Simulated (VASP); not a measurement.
A run of VASP 6.6.1:

The input INCAR:

```
SYSTEM = SrMgCl4
PREC = Accurate
ENCUT = 600
EDIFF = 1E-6
ISMEAR = 0
SIGMA = 0.02
LREAL = .FALSE.
LASPH = .TRUE.
NELM = 120
ALGO = Normal
ISIF = 2
LWAVE = .FALSE.
LCHARG = .FALSE.
GGA = PS
NBANDS = 29
GGA_COMPAT = .FALSE.
```

KPOINTS

```
Automatic mesh
0
Gamma
  6 6 4
  0.5 0.5 0.5
```

Contents of POSCAR:

```
SrMgCl4
1.0
    4.7199178646      0.0000000000      0.0000000000
    0.0000000000      4.7199178646      0.0000000000
    0.0000000000      0.0000000000      6.8097270429
Sr Mg Cl
1 1 4
Direct
    0.5000000000      0.5000000000      0.5000000000
    0.0000000000      0.0000000000      0.0000000000
    0.5000000000      0.0000000000      0.2314691767
    0.0000000000      0.5000000000      0.7685308233
    0.5000000000      0.0000000000      0.7685308233
    0.0000000000      0.5000000000      0.2314691767
```

Potentials or basis: VASP PAW PBE potentials, release 64 (Sr_sv, Mg, Cl).

The run is started by

```sh
$ cat potpaw_PBE.64/Sr_sv/POTCAR potpaw_PBE.64/Mg/POTCAR potpaw_PBE.64/Cl/POTCAR > POTCAR
$ mpirun -np 1 vasp_std > vasp.out
```

Hardware: 1 thread of Intel Xeon 8481C, with other jobs on the host.

Task: How long does it take, and how much memory?

Result: Run time: 64 s on 1 thread of Intel Xeon 8481C (shared host), peak memory 0.31 GiB. Counts: scf iterations 15, k points 12.
